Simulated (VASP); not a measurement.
# MgW (P2/c) in VASP: relaxation of cell and atoms with PBEsol

Aim: the relaxation of cell and atoms of MgW with PBEsol.

All numbers are computed with VASP 6.6.1; they aren't measurements. Logs are shortened: lines on timing, memory, paths and dates and some standing lists are left out, and cuts for length are marked.

### 1 The cell of the first run

The structure is monoclinic, space group P2/c (No. 13). Conventional cell: a = 4.680 Å, b = 5.660 Å, c = 4.920 Å, α = 90.00°, β = 90.33°, γ = 90.00°. Within 4.2 Å of Mg (site symmetry 2) lie 2 Mg at 3.19 Å and 8 W at 3.47 to 3.68 Å. Within 4.4 Å of W (site symmetry 2) lie 4 W at 3.21 to 4.36 Å and 8 Mg at 3.47 to 3.68 Å.

### 2 Relaxation of cell and atoms, PBEsol

INCAR reads:

```
PREC = Accurate
ENCUT = 600
EDIFF = 1E-6
ISMEAR = 0
SIGMA = 0.1
LREAL = F
LASPH = T
NELM = 100
ALGO = Normal
ISIF = 3
LWAVE = F
LCHARG = F
GGA = PS
IBRION = 2
NSW = 100
EDIFFG = -0.05
```

KPOINTS reads:

```
Automatic mesh
0
Gamma
  4 4 4
```

POSCAR reads:

```
MgW
1.0
    4.6800000000      0.0000000000      0.0000000000
    0.0000000000      5.6600000000      0.0000000000
   -0.0283400000      0.0000000000      4.9199200000
Mg W
2 2
Direct
    0.5000000000      0.3200000000      0.7500000000
    0.5000000000      0.6800000000      0.2500000000
    0.0000000000      0.8180000000      0.7500000000
    0.0000000000      0.1820000000      0.2500000000
```

Potentials or basis: VASP PAW PBE potentials, release 64 (Mg, W_sv).

Started as:

```
cat potpaw_PBE.64/Mg/POTCAR potpaw_PBE.64/W_sv/POTCAR > POTCAR
mpirun -np 1 vasp_std > vasp.out
```

OUTCAR:

```text
PREC = Accurate
   ENCUT = 600
   EDIFF = 1E-6
   ISMEAR = 0
   LREAL = F
   LASPH = T
   NELM = 100
   ISIF = 3
   GGA = PS
   IBRION = 2
   NSW = 100
   EDIFFG = -0.05

 ion  position               nearest neighbor table
   1  0.500  0.320  0.750-   2 3.19   2 3.19   4 3.47   4 3.47   4 3.49   4 3.49
   2  0.500  0.680  0.250-   1 3.19   1 3.19   3 3.47   3 3.47   3 3.49   3 3.49
   3  0.000  0.818  0.750-   4 3.21   4 3.21   2 3.47   2 3.47   2 3.49   2 3.49
   4  0.000  0.182  0.250-   3 3.21   3 3.21   1 3.47   1 3.47   1 3.49   1 3.49

  LATTYP: Found a simple monoclinic cell.
 ALAT       =     4.6800000000
 B/A-ratio  =     1.2094017094
 C/A-ratio  =     1.0512823979
 COS(beta)  =    -0.0057601607

  Lattice vectors:

 A1 = (   4.6800000000,   0.0000000000,   0.0000000000)
 A2 = (   0.0000000000,   5.6600000000,   0.0000000000)
 A3 = (  -0.0283400000,   0.0000000000,   4.9199200000)

Analysis of symmetry for initial positions (statically):
=====================================================================
 Subroutine PRICEL returns:
 Original cell was already a primitive cell.

 Routine SETGRP: Setting up the symmetry group for a
 simple monoclinic supercell.

 Subroutine GETGRP returns: Found  4 space group operations
 (whereof  2 operations were pure point group operations)
 out of a pool of  4 trial point group operations.

The static configuration has the point symmetry S_2 .
 The point group associated with its full space group is C_2h.

Analysis of symmetry for dynamics (positions and initial velocities):
=====================================================================
 Subroutine PRICEL returns:
 Original cell was already a primitive cell.

 Routine SETGRP: Setting up the symmetry group for a
 simple monoclinic supercell.

 Subroutine GETGRP returns: Found  4 space group operations
 (whereof  2 operations were pure point group operations)
 out of a pool of  4 trial point group operations.

The dynamic configuration has the point symmetry S_2 .
 The point group associated with its full space group is C_2h.

 Subroutine INISYM returns: Found  4 space group operations
 (whereof  2 operations are pure point group operations),
 and found     1 'primitive' translations

----------------------------------------------------------------------------------------

                                     Primitive cell

  volume of cell :     130.3228

  direct lattice vectors                    reciprocal lattice vectors
     4.680000000  0.000000000  0.000000000     0.213675214  0.000000000  0.001230824
     0.000000000  5.660000000  0.000000000     0.000000000  0.176678445  0.000000000
    -0.028340000  0.000000000  4.919920000     0.000000000  0.000000000  0.203255337

  length of vectors
     4.680000000  5.660000000  4.920001622     0.213678759  0.176678445  0.203255337

  position of ions in fractional coordinates (direct lattice)
     0.500000000  0.320000000  0.750000000
     0.500000000  0.680000000  0.250000000
     1.000000000  0.818000000  0.750000000
     1.000000000  0.182000000  0.250000000

  ion indices of the primitive-cell ions
   primitive index   ion index
                 1           1
                 2           2
                 3           3
                 4           4

----------------------------------------------------------------------------------------

 KPOINTS: Automatic mesh

Automatic generation of k-mesh.
 Grid dimensions read from file:
 generate k-points for:    4    4    4

 Generating k-lattice:

  Cartesian coordinates                     Fractional coordinates (reciprocal lattice)
     0.053418803  0.000000000  0.000307706     0.250000000  0.000000000 -0.000000000
     0.000000000  0.044169611  0.000000000     0.000000000  0.250000000  0.000000000
     0.000000000  0.000000000  0.050813834     0.000000000  0.000000000  0.250000000

  Length of vectors
     0.053419690  0.044169611  0.050813834

  Shift w.r.t. Gamma in fractional coordinates (k-lattice)
     0.000000000  0.000000000  0.000000000

 Subroutine IBZKPT returns following result:
 ===========================================

 Found     30 irreducible k-points:

 Following reciprocal coordinates:
            Coordinates               Weight
  0.000000  0.000000  0.000000      1.000000
  0.250000  0.000000  0.000000      2.000000
  0.500000  0.000000  0.000000      1.000000
  0.000000  0.250000  0.000000      2.000000
  0.250000  0.250000  0.000000      4.000000
  0.500000  0.250000  0.000000      2.000000
[... 16 lines left out ...]
  0.250000  0.000000  0.500000      2.000000
  0.500000  0.000000  0.500000      1.000000
 [... further k-points ...]
   k-points           NKPTS =     30   k-points in BZ     NKDIM =     30   number of bands    NBANDS=     20
   number of dos      NEDOS =    301   number of ions     NIONS =      4
   total plane-waves  NPLWV =  76800
   dimension x,y,z NGX =    40 NGY =   48 NGZ =   40
   dimension x,y,z NGXF=    80 NGYF=   96 NGZF=   80
   ions per type =               2   2
   NGX,Y,Z   is equivalent  to a cutoff of  14.21, 14.10, 13.52 a.u.
   NGXF,Y,Z  is equivalent  to a cutoff of  28.42, 28.20, 27.03 a.u.
 SYSTEM =  unknown system
   PREC   = accura    normal or accurate (medium, high low for compatibility)
   ISTART =      0    job   : 0-new  1-cont  2-samecut
   ICHARG =      2    charge: 1-file 2-atom 10-const
   ISPIN  =      1    spin polarized calculation?
   LNONCOLLINEAR =      F non collinear calculations
   LSORBIT =      F    spin-orbit coupling
   LASPH  =      T    aspherical Exc in radial PAW
   ENCUT  =  600.0 eV  44.10 Ry    6.64 a.u.   9.35 11.30  9.83*2*pi/ulx,y,z
   NELM   =    100;   NELMIN=  2; NELMDL= -5     # of ELM steps
   EDIFF  = 0.1E-05   stopping-criterion for ELM
   LREAL  =      F    real-space projection
   EDIFFG = -.5E-01   stopping-criterion for IOM
   NSW    =    100    number of steps for IOM
   IBRION =      2    ionic relax: 0-MD 1-quasi-New 2-CG
   NFREE  =      1    steps in history (QN), initial steepest desc. (CG)
   ISIF   =      3    stress and relaxation
   ISYM   =      2    0-nonsym 1-usesym 2-fastsym
   POTIM  = 0.5000    time-step for ionic-motion
   TEBEG  =    0.0;   TEEND  =   0.0 temperature during run
   PSTRESS=    0.0 pullay stress
   NELECT =      32.0000    total number of electrons
   NUPDOWN=      -1.0000    fix difference up-down
   EMIN   =  10.00;   EMAX   =-10.00  energy-range for DOS
   EFERMI =   0.00;   METHOD = LEGACY
   ISMEAR =     0;   SIGMA  =   0.10  broadening in eV -4-tet -1-fermi 0-gaus
   EFERMI_NEDOS =   21; number of points for ismear=-14 and -15
   IALGO  =     38    algorithm
   IMIX   =      4    mixing-type and parameters
     AMIX     =   0.40;   BMIX     =  1.00
     AMIX_MAG =   1.60;   BMIX_MAG =  1.00
  volume/ion in A,a.u.               =      32.58       219.87
  Fermi-wavevector in a.u.,A,eV,Ry     =   1.025144  1.937241 14.298627  1.050919
  Thomas-Fermi vector in A             =   2.158968
   LORBIT       =      0    0 simple, 1 ext, 2 COOP (PROOUT), +10 PAW based schemes
   GGA     = PS    functional components
   LHFCALC =     F    Hartree Fock is set to
   AEXX    =    0.0000 exact exchange contribution
   IVDW    =     0    specifies the selected vdW correction
   LEPSILON=     F    determine dielectric tensor
   LRPA    =     F    only Hartree local field effects (RPA)
 conjugate gradient relaxation of ions
 non-spin polarized calculation
 Gauss-broadening in eV      SIGMA  =   0.10
  energy-cutoff  :      600.00
  volume of cell :      130.32
 maximum number of plane-waves:      4374
 NGX is ok and might be reduce to    40

--------------------------------------- Ionic step        1  -------------------------------------------

 number of electron      32.0000004 magnetization

 Free energy of the ion-electron system (eV)
  ---------------------------------------------------
  ext. energy  EPLUGINS =         0.00000000
  ---------------------------------------------------
  free energy    TOTEN  =       -20.12730476 eV

  energy without entropy =      -20.10153252  energy(sigma->0) =      -20.11441864

 E-fermi :   1.8159     XC(G=0):  -8.7599

 val. band max:        1.8016542093   @ k =  -0.2500   0.5000   0.2500
 cond. band min:       1.8330329574   @ k =   0.5000   0.2500   0.0000
 fundamental gap:      0.0313787481
 Fermi energy:         1.8158894502

 k-point     1 :       0.0000    0.0000    0.0000
  band No.  band energies     occupation
      1     -72.6660      2.00000
      2     -72.6598      2.00000
      3     -36.7998      2.00000
      4     -36.7848      2.00000
      5     -36.7161      2.00000
      6     -36.7045      2.00000
[... 12 lines left out ...]
     19       3.0413      0.00000
[... 513 lines left out ...]
      4     -36.7934      2.00000
      5     -36.7156      2.00000
      6     -36.7156      2.00000
[... 12 lines left out ...]
     19       2.7412      0.00000
     20       2.7413      0.00000

 [... further k-points ...]

------------------------ aborting loop because EDIFF is reached ----------------------------------------

  FORCE on cell =-STRESS in cart. coord.  units (eV):
  Direction    XX          YY          ZZ          XY          YZ          ZX
  --------------------------------------------------------------------------------------
  -------------------------------------------------------------------------------------
  Total      -14.0298471    -19.0153557    -20.1079714      0.0000000      0.0000000      0.0839457
  in kB     -172.4817675   -233.7731938   -247.2057197      0.0000000      0.0000000      1.0320218
  external PRESSURE =    -217.8202270 kB  Pullay stress =       0.0000000 kB
[... 95 lines left out ...]
  FREE ENERGIE OF THE ION-ELECTRON SYSTEM (eV)
  ---------------------------------------------------
  free  energy   TOTEN  =       -27.3615390255 eV

  energy  without entropy=      -27.3501218247  energy(sigma->0) =      -27.35583043

[... ionic steps 4 to 11 ...]

--------------------------------------- Ionic step       12  -------------------------------------------

 number of electron      32.0000000 magnetization

------------------------ aborting loop because EDIFF is reached ----------------------------------------

  FORCE on cell =-STRESS in cart. coord.  units (eV):
  Direction    XX          YY          ZZ          XY          YZ          ZX
  --------------------------------------------------------------------------------------
  -------------------------------------------------------------------------------------
  Total        0.0228833     -0.1566739      0.1436169      0.0000000      0.0000000     -0.0034810
  in kB        0.5245683     -3.5915263      3.2922137      0.0000000      0.0000000     -0.0797980
  external PRESSURE =       0.0750852 kB  Pullay stress =       0.0000000 kB
[... 61 lines left out ...]
  energy  without entropy=      -27.7573630372  energy(sigma->0) =      -27.76389507

--------------------------------------- Ionic step       14  -------------------------------------------

 number of electron      32.0000000 magnetization

 Free energy of the ion-electron system (eV)
  ---------------------------------------------------
  ext. energy  EPLUGINS =         0.00000000
  ---------------------------------------------------
  free energy    TOTEN  =       -27.77154011 eV

  energy without entropy =      -27.75909835  energy(sigma->0) =      -27.76531923

 E-fermi :   6.4071     XC(G=0): -11.3630

 val. band max:        6.3798882448   @ k =   0.5000   0.0000   0.2500
 cond. band min:       6.4571534044   @ k =   0.0000   0.2500   0.2500
 fundamental gap:      0.0772651596
 Fermi energy:         6.4071369757

 k-point     1 :       0.0000    0.0000    0.0000
  band No.  band energies     occupation
      1     -67.2239      2.00000
      2     -67.1140      2.00000
      3     -31.7315      2.00000
      4     -31.5789      2.00000
      5     -31.5333      2.00000
      6     -31.4157      2.00000
[... 12 lines left out ...]
     19       8.5025      0.00000
[... 513 lines left out ...]
      4     -31.6677      2.00000
      5     -31.5286      2.00000
      6     -31.5286      2.00000
[... 12 lines left out ...]
     19       8.5473      0.00000
     20       8.5473      0.00000

 [... further k-points ...]

------------------------ aborting loop because EDIFF is reached ----------------------------------------

  FORCE on cell =-STRESS in cart. coord.  units (eV):
  Direction    XX          YY          ZZ          XY          YZ          ZX
  --------------------------------------------------------------------------------------
  -------------------------------------------------------------------------------------
  Total        0.1937572     -0.1607011     -0.1623668      0.0000000      0.0000000     -0.0698370
  in kB        4.4688293     -3.7064207     -3.7448391      0.0000000      0.0000000     -1.6107243
  external PRESSURE =      -0.9941435 kB  Pullay stress =       0.0000000 kB
[... 19 lines left out ...]
  FREE ENERGIE OF THE ION-ELECTRON SYSTEM (eV)
  ---------------------------------------------------
  free  energy   TOTEN  =       -27.7715401079 eV

  energy  without entropy=      -27.7590983527  energy(sigma->0) =      -27.76531923

 reached required accuracy - stopping structural energy minimisation
```

Wall time 7.5 min (1 thread of Intel Xeon 6975P-C (Granite Rapids), shared host); peak memory 0.34 GiB.

What came out:

```
Free energy                           : -27.7715 eV
Relaxed volume                        : 17.37 Å³/atom
Relaxed cell                          : a = 3.766 Å, b = 4.442 Å, c = 4.152 Å, α = 90.00°, β = 89.92°, γ = 90.00°
Space group after relaxing (to 0.1 Å) : Pmma (No. 51)
Energy gained by relaxing             : 1911.1 meV/atom
Ionic steps                           : 14
Pressure after relaxing               : -0.1 GPa
Largest force after relaxing          : 0.026 eV/Å
Band gap on the k mesh                : zero (bands 16 and 17 overlap by 1.45 eV)
```

Forces in eV/Å, atoms in the order of the input:
```
Mg   0.000  0.003  0.000
Mg   0.000 -0.003  0.000
W    0.000 -0.026  0.000
W    0.000  0.026  0.000
```

The path:
| step | energy change (eV) | largest force (eV/Å) | pressure (GPa) | volume (Å³) |
| --- | --- | --- | --- | --- |
| 1 | 0.0000 | 2.9024 | -21.78 | 130.32 |
| 2 | -6.1276 | 5.4453 | 29.59 | 63.20 |
| 3 | -7.2342 | 1.4286 | -3.05 | 75.13 |
| 4 | -7.2395 | 1.4413 | -1.42 | 74.22 |
| 5 | -7.5827 | 0.6189 | -0.05 | 70.52 |
| 6 | -7.6148 | 0.3162 | 1.09 | 69.16 |
| 7 | -7.6152 | 0.2720 | 1.27 | 68.96 |
| 8 | -7.6353 | 0.1650 | -0.84 | 70.25 |
| 9 | -7.6356 | 0.1505 | -1.09 | 70.43 |
| 10 | -7.6356 | 0.3449 | 1.03 | 69.65 |
| 11 | -7.6392 | 0.0908 | -0.06 | 70.04 |
| 12 | -7.6405 | 0.0839 | 0.01 | 69.89 |
| 13 | -7.6431 | 0.0683 | 0.15 | 69.46 |
| 14 | -7.6442 | 0.0259 | -0.10 | 69.47 |

Final structure:
```
CELL_PARAMETERS angstrom
3.76631 0.00000 0.01394
0.00000 4.44230 0.00000
-0.00967 0.00000 4.15190
ATOMIC_POSITIONS crystal
Mg 0.50000 0.28891 0.75000
Mg 0.50000 0.71109 0.25000
W 0.00000 0.82366 0.75000
W 0.00000 0.17634 0.25000
```

Levels at points of the mesh, in eV from the Fermi level:
```
           k point  band 14  band 15  band 16  band 17  band 18  band 19
(0.00, 0.00, 0.00)    -1.26    -0.77    -0.21     1.12     1.35     2.10
(0.50, 0.00, 0.00)    -1.91    -0.26     0.77     1.36     1.54     2.29
(0.00, 0.50, 0.00)    -0.95    -0.49    -0.45    -0.43    -0.23     1.52
(0.50, 0.50, 0.00)    -1.43    -1.01     0.13     0.46     0.63     0.93
(0.00, 0.00, 0.50)    -1.26    -1.10    -1.10     0.98     0.98     1.31
(0.50, 0.00, 0.50)    -1.59    -1.57    -1.57     1.43     1.43     2.14
(0.00, 0.50, 0.50)    -1.82    -1.31    -1.31     0.31     0.31     2.14
(0.50, 0.50, 0.50)    -1.13    -0.16    -0.16     0.54     0.54     1.48
```

Caveat: the volume moved by over 15 % at a fixed basis, so the end points are rough; the PAW data sets were made with another functional, which shifts forces and pressure a little; spin-orbit coupling is left out, which moves the levels of the heavy elements; the relaxation stopped at a loose force limit of 0.05 eV/Å, so its end isn't a converged minimum.

The gap in the log of VASP goes by the Fermi energy; the results here count the filled bands.